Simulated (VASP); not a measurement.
# Ga2GeSe2 (P6/mmm) in VASP: relaxation of cell and atoms with PBE

Aim: the relaxation of cell and atoms of Ga2GeSe2 with PBE.

Everything below comes from runs of VASP 6.6.1. Logs are shortened: lines on timing, memory, paths and dates and some standing lists are left out, and cuts for length are marked.

### 1 The cell of the first run

It takes space group P6/mmm (No. 191, hexagonal). The conventional cell has a = 4.388 Å, b = 4.388 Å, c = 7.174 Å, α = 90.00°, β = 90.00°, γ = 120.00°. Within 2.9 Å of Ga (site symmetry 6mm) lie 1 Ge at 2.17 Å and 1 Ga at 2.84 Å. Ge (site symmetry 6/mmm) has 2 Ga at 2.17 Å and 6 Se at 2.53 Å within 2.9 Å. Within 3.4 Å of Se (site symmetry -6m2) lie 3 Ge at 2.53 Å and 3 Se at 2.53 Å and 6 Ga at 3.33 Å.

The cell was generated, and may not be a known phase.

### 2 Relaxation of cell and atoms, PBE

INCAR reads:

```
SYSTEM = Ga2GeSe2
ALGO = Normal ; EDIFF = 1E-7
EDIFFG = -0.08 ; ENCUT = 500
GGA = PE ; GGA_COMPAT = .FALSE.
IBRION = 2 ; ISIF = 3
ISMEAR = 0 ; LASPH = .TRUE.
LCHARG = .FALSE. ; LREAL = .FALSE.
LWAVE = .FALSE. ; NELM = 120
NELMIN = 4 ; NSW = 36
PREC = Accurate ; SIGMA = 0.15
```

KPOINTS reads:

```
k-points
0
G
  3 3 2
  0 0 0
```

POSCAR reads:

```
Ga2GeSe2
1.0
    4.3881408700      0.0000000000      0.0000000000
   -2.1940704300      3.8002414700      0.0000000000
    0.0000000000      0.0000000000      7.1735955100
Ga Ge Se
2 1 2
Direct
    0.0000000000      0.0000000000      0.1978876900
    0.0000000000      0.0000000000      0.8021123100
    0.0000000000      0.0000000000      0.5000000000
    0.3333333300      0.6666666700      0.5000000000
    0.6666666700      0.3333333300      0.5000000000
```

Potentials or basis: VASP PAW PBE potentials, release 64 (Ga_d, Ge_d, Se).

Run with:

```bash
cat potpaw_PBE.64/Ga_d/POTCAR potpaw_PBE.64/Ge_d/POTCAR potpaw_PBE.64/Se/POTCAR > POTCAR
mpirun -np 1 vasp_std > vasp.out
```

OUTCAR:

```text
SYSTEM = Ga2GeSe2
   EDIFF = 1E-7
   EDIFFG = -0.08
   ENCUT = 500
   GGA = PE
   IBRION = 2
   ISIF = 3
   ISMEAR = 0
   LASPH = .TRUE.
   LREAL = .FALSE.
   NELM = 120
   NELMIN = 4
   NSW = 36
   PREC = Accurate

 ion  position               nearest neighbor table
   1  0.000  0.000  0.198-   3 2.17   2 2.84
   2  0.000  0.000  0.802-   3 2.17   1 2.84
   3  0.000  0.000  0.500-   1 2.17   2 2.17   4 2.53   5 2.53   4 2.53   5 2.53   5 2.53   4 2.53

   4  0.333  0.667  0.500-   3 2.53   5 2.53   5 2.53   3 2.53   3 2.53   5 2.53
   5  0.667  0.333  0.500-   3 2.53   4 2.53   4 2.53   3 2.53   3 2.53   4 2.53

  LATTYP: Found a hexagonal cell.
 ALAT       =     4.3881408700
 C/A-ratio  =     1.6347687375

  Lattice vectors:

 A1 = (   4.3881408700,   0.0000000000,   0.0000000000)
 A2 = (  -2.1940704300,   3.8002414700,   0.0000000000)
 A3 = (   0.0000000000,   0.0000000000,   7.1735955100)

Analysis of symmetry for initial positions (statically):
=====================================================================
 Subroutine PRICEL returns:
 Original cell was already a primitive cell.

 Routine SETGRP: Setting up the symmetry group for a
 hexagonal supercell.

 Subroutine GETGRP returns: Found 24 space group operations
 (whereof 24 operations were pure point group operations)
 out of a pool of 24 trial point group operations.

The static configuration has the point symmetry D_6h.

Analysis of symmetry for dynamics (positions and initial velocities):
=====================================================================
 Subroutine PRICEL returns:
 Original cell was already a primitive cell.

 Routine SETGRP: Setting up the symmetry group for a
 hexagonal supercell.

 Subroutine GETGRP returns: Found 24 space group operations
 (whereof 24 operations were pure point group operations)
 out of a pool of 24 trial point group operations.

The dynamic configuration has the point symmetry D_6h.

 Subroutine INISYM returns: Found 24 space group operations
 (whereof 24 operations are pure point group operations),
 and found     1 'primitive' translations

----------------------------------------------------------------------------------------

                                     Primitive cell

  volume of cell :     119.6268

  direct lattice vectors                    reciprocal lattice vectors
     4.388140870  0.000000000  0.000000000     0.227886941  0.131570586  0.000000000
    -2.194070430  3.800241470  0.000000000     0.000000000  0.263141174  0.000000000
     0.000000000  0.000000000  7.173595510     0.000000000  0.000000000  0.139400110
[... 63 lines left out ...]
   ISTART =      0    job   : 0-new  1-cont  2-samecut
   ICHARG =      2    charge: 1-file 2-atom 10-const
   ISPIN  =      1    spin polarized calculation?
   LNONCOLLINEAR =      F non collinear calculations
   LSORBIT =      F    spin-orbit coupling
   LASPH  =      T    aspherical Exc in radial PAW
   ENCUT  =  500.0 eV  36.75 Ry    6.06 a.u.   8.00  8.00 13.08*2*pi/ulx,y,z
   NELM   =    120;   NELMIN=  4; NELMDL= -5     # of ELM steps
   EDIFF  = 0.1E-06   stopping-criterion for ELM
   LREAL  =      F    real-space projection
   EDIFFG = -.8E-01   stopping-criterion for IOM
   NSW    =     36    number of steps for IOM
   IBRION =      2    ionic relax: 0-MD 1-quasi-New 2-CG
   NFREE  =      1    steps in history (QN), initial steepest desc. (CG)
   ISIF   =      3    stress and relaxation
   ISYM   =      2    0-nonsym 1-usesym 2-fastsym
   POTIM  = 0.5000    time-step for ionic-motion
   TEBEG  =    0.0;   TEEND  =   0.0 temperature during run
   PSTRESS=    0.0 pullay stress
   NELECT =      52.0000    total number of electrons
   NUPDOWN=      -1.0000    fix difference up-down
   EMIN   =  10.00;   EMAX   =-10.00  energy-range for DOS
   EFERMI =   0.00;   METHOD = LEGACY
   ISMEAR =     0;   SIGMA  =   0.15  broadening in eV -4-tet -1-fermi 0-gaus
   EFERMI_NEDOS =   21; number of points for ismear=-14 and -15
   IALGO  =     38    algorithm
   IMIX   =      4    mixing-type and parameters
     AMIX     =   0.40;   BMIX     =  1.00
     AMIX_MAG =   1.60;   BMIX_MAG =  1.00
  volume/ion in A,a.u.               =      23.93       161.46
  Fermi-wavevector in a.u.,A,eV,Ry     =   1.240128  2.343501 20.924626  1.537917
  Thomas-Fermi vector in A             =   2.374582
   LORBIT       =      0    0 simple, 1 ext, 2 COOP (PROOUT), +10 PAW based schemes
   GGA     = PE    functional components
   LHFCALC =     F    Hartree Fock is set to
   AEXX    =    0.0000 exact exchange contribution
   IVDW    =     0    specifies the selected vdW correction
   LEPSILON=     F    determine dielectric tensor
   LRPA    =     F    only Hartree local field effects (RPA)
 conjugate gradient relaxation of ions
 non-spin polarized calculation
 Gauss-broadening in eV      SIGMA  =   0.15
  energy-cutoff  :      500.00
  volume of cell :      119.63
 maximum number of plane-waves:      3042
   NGX = 17   NGY = 17   NGZ = 27

--------------------------------------- Ionic step        1  -------------------------------------------

 number of electron      52.0000000 magnetization

 Free energy of the ion-electron system (eV)
  ---------------------------------------------------
  ext. energy  EPLUGINS =         0.00000000
  ---------------------------------------------------
  free energy    TOTEN  =       -12.29245156 eV

  energy without entropy =      -12.26125887  energy(sigma->0) =      -12.27685522

------------------------ aborting loop because EDIFF is reached ----------------------------------------

  FORCE on cell =-STRESS in cart. coord.  units (eV):
  Direction    XX          YY          ZZ          XY          YZ          ZX
  --------------------------------------------------------------------------------------
  -------------------------------------------------------------------------------------
  Total       18.2011241     18.2011241     14.7921549      0.0000000     -0.0000000     -0.0000000
  in kB      243.7699423    243.7699424    198.1131896      0.0000003     -0.0000000     -0.0000000
  external PRESSURE =     228.5510248 kB  Pullay stress =       0.0000000 kB
[... 221 lines left out ...]
--------------------------------------- Ionic step        7  -------------------------------------------

 number of electron      51.9999989 magnetization

 Free energy of the ion-electron system (eV)
  ---------------------------------------------------
  ext. energy  EPLUGINS =         0.00000000
  ---------------------------------------------------
  free energy    TOTEN  =       -15.19299959 eV

  energy without entropy =      -15.17139649  energy(sigma->0) =      -15.18219804

 E-fermi :   2.1563     XC(G=0):  -8.1535

 val. band max:        1.9731626282   @ k =   0.0000   0.0000   0.0000
 cond. band min:       2.2126561555   @ k =   0.3333   0.3333   0.0000
 fundamental gap:      0.2394935273
 Fermi energy:         2.1563039769

 k-point     1 :       0.0000    0.0000    0.0000
  band No.  band energies     occupation
      1     -22.7572      2.00000
      2     -22.7548      2.00000
      3     -22.7548      2.00000
      4     -22.7275      2.00000
      5     -22.7275      2.00000
      6     -13.5079      2.00000
[... 225 lines left out ...]
  FREE ENERGIE OF THE ION-ELECTRON SYSTEM (eV)
  ---------------------------------------------------
  free  energy   TOTEN  =       -15.1929995854 eV

  energy  without entropy=      -15.1713964891  energy(sigma->0) =      -15.18219804

 reached required accuracy - stopping structural energy minimisation
```

OSZICAR:

```text
N       E                     dE             d eps       ncg     rms          rms(c)
DAV:   1     0.466389757266E+03    0.46639E+03   -0.25108E+04   407   0.290E+03
DAV:   2     0.736961406027E+02   -0.39269E+03   -0.38354E+03   379   0.725E+02
DAV:   3    -0.793186804159E+01   -0.81628E+02   -0.80217E+02   442   0.193E+02
[... 85 lines left out ...]
DAV:   6    -0.151930001207E+02   -0.22540E-05   -0.35105E-05   437   0.762E-02    0.521E-03
DAV:   7    -0.151929996678E+02    0.45289E-06   -0.38842E-06   428   0.232E-02    0.168E-03
DAV:   8    -0.151929993819E+02    0.28587E-06   -0.13551E-06   486   0.128E-02    0.123E-03
DAV:   9    -0.151929995046E+02   -0.12270E-06   -0.13785E-07   245   0.324E-03    0.357E-04
DAV:  10    -0.151929995854E+02   -0.80817E-07   -0.57793E-08   228   0.194E-03
   7 F= -.15193000E+02 E0= -.15182198E+02  d E =-.471562E-02
```

Wall time 4.4 min (1 thread of Intel Xeon (Emerald Rapids), shared host); peak memory 0.24 GiB.

What came out:

| Property | Result |
| --- | --- |
| Free energy | -15.1930 eV |
| Relaxed volume | 31.70 Å³/atom |
| Relaxed cell | a = 4.913 Å, b = 4.913 Å, c = 7.585 Å, α = 90.00°, β = 90.00°, γ = 120.00° |
| Space group after relaxing (to 0.1 Å) | P6/mmm (No. 191) |
| Energy gained by relaxing | 580.1 meV/atom |
| Ionic steps | 7 |
| Pressure after relaxing | 0.0 GPa |
| Largest force after relaxing | 0.075 eV/Å |
| Band gap on the k mesh | zero (bands 26 and 27 overlap by 0.25 eV) |

Forces in eV/Å, atoms in the order of the input:
```
Ga   0.000  0.000 -0.075
Ga   0.000  0.000  0.075
Ge   0.000  0.000  0.000
Se   0.000  0.000  0.000
Se   0.000  0.000  0.000
```

Step by step:
| step | energy change (eV) | largest force (eV/Å) | pressure (GPa) | volume (Å³) |
| --- | --- | --- | --- | --- |
| 1 | 0.0000 | 4.7714 | 22.86 | 119.63 |
| 2 | -2.3996 | 0.6497 | -3.87 | 188.93 |
| 3 | -2.8498 | 0.2466 | -0.24 | 160.88 |
| 4 | -2.8499 | 0.2036 | -0.44 | 161.79 |
| 5 | -2.8911 | 0.1942 | -0.40 | 160.69 |
| 6 | -2.8958 | 0.1826 | -0.34 | 160.19 |
| 7 | -2.9005 | 0.0747 | -0.05 | 158.52 |

Final structure:
```
Ga Ge Se
1.0
     4.91254    0.00000    0.00000
    -2.45627    4.25439    0.00000
     0.00000    0.00000    7.58456
Ga Ge Se
2 1 2
Direct
  0.00000 0.00000 0.17234
  0.00000 0.00000 0.82766
  0.00000 0.00000 0.50000
  0.33333 0.66667 0.50000
  0.66667 0.33333 0.50000
```

Caveat: the k points lie up to 0.49 Å⁻¹ apart in the final cell; the volume moved by over 15 % at a fixed basis, so the end points are rough; the relaxation stopped at a loose force limit of 0.08 eV/Å, so its end isn't a converged minimum.

The gap in the log of VASP goes by the Fermi energy; the results here count the filled bands.